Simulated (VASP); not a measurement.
# Li (I4/mmm) in VASP: single point with LDA

Aim: the single point of Li with LDA.

Program: VASP 6.6.1. These are calculated values, not measurements. Logs are shortened: lines on timing, memory, paths and dates and some standing lists are left out, and cuts for length are marked.

## Step 1: The cell of the first run

The structure is tetragonal, space group I4/mmm (No. 139). The conventional cell has a = 4.218 Å, b = 4.218 Å, c = 7.337 Å, α = 90.00°, β = 90.00°, γ = 90.00°. Li (site symmetry -4m2) has 10 Li at 2.80 to 3.67 Å within 3.7 Å. Li (site symmetry 4/mmm) has 8 Li at 2.80 Å within 3.7 Å.

## Step 2: Single point, LDA

Contents of INCAR:

```
SYSTEM = Li
  PREC = Accurate
  ENCUT = 750
  EDIFF = 1E-6
  ISMEAR = 1
  SIGMA = 0.05
  LREAL = .False.
  LASPH = .True.
  NELM = 120
  ALGO = Normal
  ISIF = 2
  LWAVE = .False.
  LCHARG = .False.
  GGA = CA
  NBANDS = 12
  GGA_COMPAT = .False.
```

Contents of KPOINTS:

```
regular mesh
0
Gamma
  8 8 8
  0 0 0
```

Contents of POSCAR:

```
Li
1.0
   -2.1091250000      2.1091250000      3.6685840000
    2.1091250000     -2.1091250000      3.6685840000
    2.1091250000      2.1091250000     -3.6685840000
Li
3
Direct
    0.2500000000      0.7500000000      0.5000000000
    0.7500000000      0.2500000000      0.5000000000
    0.5000000000      0.5000000000      0.0000000000
```

Potentials or basis: VASP PAW LDA potentials, release 64 (Li_sv).

Command:

```bash
$ cat potpaw_LDA.64/Li_sv/POTCAR > POTCAR
$ mpirun -np 1 vasp_std > vasp.out
```

OUTCAR:

```text
SYSTEM = Li
   PREC = Accurate
   ENCUT = 750
   EDIFF = 1E-6
   ISMEAR = 1
   LREAL = .False.
   LASPH = .True.
   NELM = 120
   ISIF = 2
   GGA = CA

 ion  position               nearest neighbor table
   1  0.250  0.750  0.500-
   2  0.750  0.250  0.500-
   3  0.500  0.500  0.000-

  LATTYP: Found a body centered tetragonal cell.
 ALAT       =     4.2182500000
 C/A-ratio  =     1.7393867125

  Lattice vectors:

 A1 = (  -2.1091250000,   2.1091250000,   3.6685840000)
 A2 = (   2.1091250000,  -2.1091250000,   3.6685840000)
 A3 = (   2.1091250000,   2.1091250000,  -3.6685840000)

Analysis of symmetry for initial positions (statically):
=====================================================================
 Subroutine PRICEL returns:
 Original cell was already a primitive cell.

 Routine SETGRP: Setting up the symmetry group for a
 body centered tetragonal supercell.

 Subroutine GETGRP returns: Found 16 space group operations
 (whereof 16 operations were pure point group operations)
 out of a pool of 16 trial point group operations.

The static configuration has the point symmetry D_4h.

Analysis of symmetry for dynamics (positions and initial velocities):
=====================================================================
 Subroutine PRICEL returns:
 Original cell was already a primitive cell.

 Routine SETGRP: Setting up the symmetry group for a
 body centered tetragonal supercell.

 Subroutine GETGRP returns: Found 16 space group operations
 (whereof 16 operations were pure point group operations)
 out of a pool of 16 trial point group operations.

The dynamic configuration has the point symmetry D_4h.

 Subroutine INISYM returns: Found 16 space group operations
 (whereof 16 operations are pure point group operations),
 and found     1 'primitive' translations

----------------------------------------------------------------------------------------

                                     Primitive cell

  volume of cell :      65.2774

  direct lattice vectors                    reciprocal lattice vectors
    -2.109125000  2.109125000  3.668584000     0.000000000  0.237065134  0.136292368
     2.109125000 -2.109125000  3.668584000     0.237065134  0.000000000  0.136292368
     2.109125000  2.109125000 -3.668584000     0.237065134  0.237065134  0.000000000

  length of vectors
     4.728141823  4.728141823  4.728141823     0.273451069  0.273451069  0.335260727

  position of ions in fractional coordinates (direct lattice)
     0.250000000  0.750000000  0.500000000
     0.750000000  0.250000000  0.500000000
     0.500000000  0.500000000  0.000000000

  ion indices of the primitive-cell ions
   primitive index   ion index
                 1           1
                 2           2
                 3           3

----------------------------------------------------------------------------------------

 KPOINTS: regular mesh

Automatic generation of k-mesh.
 Grid dimensions read from file:
 generate k-points for:    8    8    8

 Generating k-lattice:

  Cartesian coordinates                     Fractional coordinates (reciprocal lattice)
     0.000000000  0.029633142  0.017036546     0.125000000  0.000000000 -0.000000000
     0.029633142  0.000000000  0.017036546     0.000000000  0.125000000 -0.000000000
     0.029633142  0.029633142  0.000000000     0.000000000  0.000000000  0.125000000

  Length of vectors
     0.034181384  0.034181384  0.041907591

  Shift w.r.t. Gamma in fractional coordinates (k-lattice)
     0.000000000  0.000000000  0.000000000

 Subroutine IBZKPT returns following result:
 ===========================================

 Found     59 irreducible k-points:

 Following reciprocal coordinates:
            Coordinates               Weight
  0.000000  0.000000  0.000000      1.000000
  0.125000  0.000000  0.000000      8.000000
  0.250000  0.000000  0.000000      8.000000
  0.375000 -0.000000  0.000000      8.000000
  0.500000  0.000000  0.000000      4.000000
  0.125000  0.125000  0.000000      8.000000
[... 16 lines left out ...]
  0.250000  0.125000  0.125000     16.000000
  0.375000  0.125000  0.125000      8.000000
 [... further k-points ...]
   k-points           NKPTS =     59   k-points in BZ     NKDIM =     59   number of bands    NBANDS=     12
   number of dos      NEDOS =    301   number of ions     NIONS =      3
   total plane-waves  NPLWV =  74088
   dimension x,y,z NGX =    42 NGY =   42 NGZ =   42
   dimension x,y,z NGXF=    84 NGYF=   84 NGZF=   84
   ions per type =               3
   NGX,Y,Z   is equivalent  to a cutoff of  14.77, 14.77, 14.77 a.u.
   NGXF,Y,Z  is equivalent  to a cutoff of  29.54, 29.54, 29.54 a.u.
 SYSTEM =  Li
   PREC   = accura    normal or accurate (medium, high low for compatibility)
   ISTART =      0    job   : 0-new  1-cont  2-samecut
   ICHARG =      2    charge: 1-file 2-atom 10-const
   ISPIN  =      1    spin polarized calculation?
   LNONCOLLINEAR =      F non collinear calculations
   LSORBIT =      F    spin-orbit coupling
   LASPH  =      T    aspherical Exc in radial PAW
   ENCUT  =  750.0 eV  55.12 Ry    7.42 a.u.  10.56 10.56 10.56*2*pi/ulx,y,z
   NELM   =    120;   NELMIN=  2; NELMDL= -5     # of ELM steps
   EDIFF  = 0.1E-05   stopping-criterion for ELM
   LREAL  =      F    real-space projection
   EDIFFG = 0.1E-04   stopping-criterion for IOM
   NSW    =      0    number of steps for IOM
   IBRION =     -1    ionic relax: 0-MD 1-quasi-New 2-CG
   NFREE  =      0    steps in history (QN), initial steepest desc. (CG)
   ISIF   =      2    stress and relaxation
   ISYM   =      2    0-nonsym 1-usesym 2-fastsym
   POTIM  = 0.5000    time-step for ionic-motion
   TEBEG  =    0.0;   TEEND  =   0.0 temperature during run
   PSTRESS=    0.0 pullay stress
   NELECT =       9.0000    total number of electrons
   NUPDOWN=      -1.0000    fix difference up-down
   EMIN   =  10.00;   EMAX   =-10.00  energy-range for DOS
   EFERMI =   0.00;   METHOD = LEGACY
   ISMEAR =     1;   SIGMA  =   0.05  broadening in eV -4-tet -1-fermi 0-gaus
   EFERMI_NEDOS =   21; number of points for ismear=-14 and -15
   IALGO  =     38    algorithm
   IMIX   =      4    mixing-type and parameters
     AMIX     =   0.40;   BMIX     =  1.00
     AMIX_MAG =   1.60;   BMIX_MAG =  1.00
  volume/ion in A,a.u.               =      21.76       146.84
  Fermi-wavevector in a.u.,A,eV,Ry     =   0.845736  1.598209  9.731823  0.715269
  Thomas-Fermi vector in A             =   1.960971
   LORBIT       =      0    0 simple, 1 ext, 2 COOP (PROOUT), +10 PAW based schemes
   GGA     = CA    functional components
   LHFCALC =     F    Hartree Fock is set to
   AEXX    =    0.0000 exact exchange contribution
   IVDW    =     0    specifies the selected vdW correction
   LEPSILON=     F    determine dielectric tensor
   LRPA    =     F    only Hartree local field effects (RPA)
 non-spin polarized calculation
 Methfessel and Paxton  Order N= 1 SIGMA  =   0.05
  energy-cutoff  :      750.00
  volume of cell :       65.28
 maximum number of plane-waves:      3072
   NGX = 21   NGY = 21   NGZ = 21

 number of electron       9.0000008 magnetization

 Free energy of the ion-electron system (eV)
  ---------------------------------------------------
  ext. energy  EPLUGINS =         0.00000000
  ---------------------------------------------------
  free energy    TOTEN  =        -5.42560958 eV

  energy without entropy =       -5.42528499  energy(sigma->0) =       -5.42550138

 E-fermi :   0.5017     XC(G=0):  -6.9327

 val. band max:        0.4899514956   @ k =   0.2500   0.2500   0.1250
 cond. band min:       0.5095467438   @ k =  -0.2500   0.3750   0.2500
 fundamental gap:      0.0195952482
 Fermi energy:         0.5017342599

 k-point     1 :       0.0000    0.0000    0.0000
  band No.  band energies     occupation
      1     -45.5673      2.00000
      2     -45.4555      2.00000
      3     -45.4430      2.00000
      4      -2.9840      2.00000
      5       3.8605      0.00000
      6       4.3948      0.00000
      7       4.3948      0.00000
      8       5.3964      0.00000
      9       5.4514      0.00000
     10       5.4514      0.00000
     11       6.9165      0.00000
     12       7.8623      0.00000

 k-point     2 :       0.1250    0.0000    0.0000
  band No.  band energies     occupation
      1     -45.5666      2.00000
      2     -45.4555      2.00000
      3     -45.4437      2.00000
      4      -2.8544      2.00000
      5       3.0691      0.00000
      6       3.9117      0.00000
      7       4.2431      0.00000
      8       4.6847      0.00000
      9       5.8388      0.00000
     10       6.7755      0.00000
     11       7.2352      0.00000
     12       8.4146      0.00000

 k-point     3 :       0.2500    0.0000    0.0000
  band No.  band energies     occupation
      1     -45.5650      2.00000
      2     -45.4550      2.00000
      3     -45.4457      2.00000
      4      -2.4657      2.00000
      5       1.6503      0.00000
      6       3.1411      0.00000
      7       4.1286      0.00000
      8       4.3781      0.00000
      9       6.3300      0.00000
     10       7.6994      0.00000
     11       8.3300      0.00000
     12       8.4702      0.00000

 k-point     4 :       0.3750   -0.0000    0.0000
  band No.  band energies     occupation
      1     -45.5633      2.00000
      2     -45.4538      2.00000
      3     -45.4484      2.00000
      4      -1.8188      2.00000
      5       0.2765      2.00000
      6       2.7021      0.00000
      7       4.0843      0.00000
      8       4.2138      0.00000
      9       5.9492      0.00000
     10       8.2879      0.00000
     11       8.3548      0.00000
     12       9.0554      0.00000

 k-point     5 :       0.5000    0.0000    0.0000
  band No.  band energies     occupation
      1     -45.5627      2.00000
      2     -45.4521      2.00000
      3     -45.4507      2.00000
      4      -1.0408      2.00000
      5      -0.7533      2.00000
      6       2.5572      0.00000
      7       3.9729      0.00000
      8       4.3329      0.00000
      9       5.6032      0.00000
     10       8.2721      0.00000
     11       8.5410      0.00000
     12      10.0870      0.00000
[... 228 lines left out ...]
      1     -45.5611      2.00000
      2     -45.4524      2.00000
      3     -45.4517      2.00000
      4      -0.1542      2.00000
      5       0.5696     -0.06639
      6       0.8622     -0.00000
      7       1.4211     -0.00000
      8       4.4518      0.00000
      9       4.5351      0.00000
     10       8.1045      0.00000
     11       9.4352      0.00000
     12      11.5682      0.00000

 k-point    22 :       0.1250    0.1250    0.1250
  band No.  band energies     occupation
      1     -45.5637      2.00000
      2     -45.4543      2.00000
      3     -45.4475      2.00000
      4      -2.0767      2.00000
      5       1.5740      0.00000
      6       2.1378      0.00000
      7       3.4615      0.00000
      8       4.9862      0.00000
      9       5.4590      0.00000
     10       5.9357      0.00000
     11       9.7660      0.00000
     12       9.8478      0.00000

 k-point    23 :       0.2500    0.1250    0.1250
  band No.  band energies     occupation
      1     -45.5624      2.00000
      2     -45.4534      2.00000
      3     -45.4495      2.00000
      4      -1.4350      2.00000
      5       0.5601     -0.06982
      6       1.9182      0.00000
      7       2.7345      0.00000
      8       5.0346      0.00000
      9       5.2563      0.00000
     10       6.6834      0.00000
     11       9.8885      0.00000
     12      10.3246      0.00000

 k-point    24 :       0.3750    0.1250    0.1250
  band No.  band energies     occupation
      1     -45.5619      2.00000
      2     -45.4521      2.00000
      3     -45.4514      2.00000
      4      -0.6533      2.00000
      5      -0.4242      2.00000
      6       2.0542      0.00000
      7       2.3246      0.00000
      8       4.9069      0.00000
      9       5.2330      0.00000
     10       7.8759      0.00000
     11       8.4906      0.00000
     12      10.4631      0.00000

 [... further k-points ...]

------------------------ aborting loop because EDIFF is reached ----------------------------------------

  FORCE on cell =-STRESS in cart. coord.  units (eV):
  Direction    XX          YY          ZZ          XY          YZ          ZX
  --------------------------------------------------------------------------------------
  -------------------------------------------------------------------------------------
  Total       -0.0633205     -0.0633205      0.6366109      0.0000000     -0.0000000      0.0000000
  in kB       -1.5541459     -1.5541459     15.6250562      0.0000000     -0.0000000      0.0000000
  external PRESSURE =       4.1722548 kB  Pullay stress =       0.0000000 kB

 VOLUME and BASIS-vectors are now :
 -----------------------------------------------------------------------------
  energy-cutoff  :      750.00
  volume of cell :       65.28
      direct lattice vectors                 reciprocal lattice vectors
    -2.109125000  2.109125000  3.668584000     0.000000000  0.237065134  0.136292368
     2.109125000 -2.109125000  3.668584000     0.237065134  0.000000000  0.136292368
     2.109125000  2.109125000 -3.668584000     0.237065134  0.237065134  0.000000000

 POSITION                                       TOTAL-FORCE (eV/Angst)
 -----------------------------------------------------------------------------------
      2.10912      0.00000      1.83429        -0.000000      0.000000     -0.000000
      0.00000      2.10912      1.83429        -0.000000     -0.000000      0.000000
      0.00000      0.00000      3.66858         0.000000      0.000000      0.000000
 -----------------------------------------------------------------------------------
    total drift:                               -0.000000     -0.000000      0.000000

  FREE ENERGIE OF THE ION-ELECTRON SYSTEM (eV)
  ---------------------------------------------------
  free  energy   TOTEN  =        -5.4256095750 eV

  energy  without entropy=       -5.4252849950  energy(sigma->0) =       -5.42550138
```

It took 2.5 min on 1 thread of Intel Xeon (Emerald Rapids), shared host; peak memory 0.22 GiB.

What came out:

- Free energy: -5.4256 eV
- Pressure: 0.4 GPa
- Band gap on the k mesh: zero (an odd number of electrons rules out a gap without spin polarisation)

Levels at points of the mesh, in eV from the Fermi level:
```tsv
k point	band 1	band 2	band 3	band 4	band 5	band 6	band 7	band 8
(0.00, 0.00, 0.00)	-46.07	-45.96	-45.94	-3.49	3.36	3.89	3.89	4.89
(0.50, 0.00, 0.00)	-46.06	-45.95	-45.95	-1.54	-1.26	2.06	3.47	3.83
(0.50, 0.50, 0.00)	-46.06	-45.95	-45.95	-0.66	0.07	0.36	0.92	3.95
(0.50, 0.50, 0.50)	-46.06	-45.96	-45.95	-1.47	-1.31	1.74	1.74	4.99
```
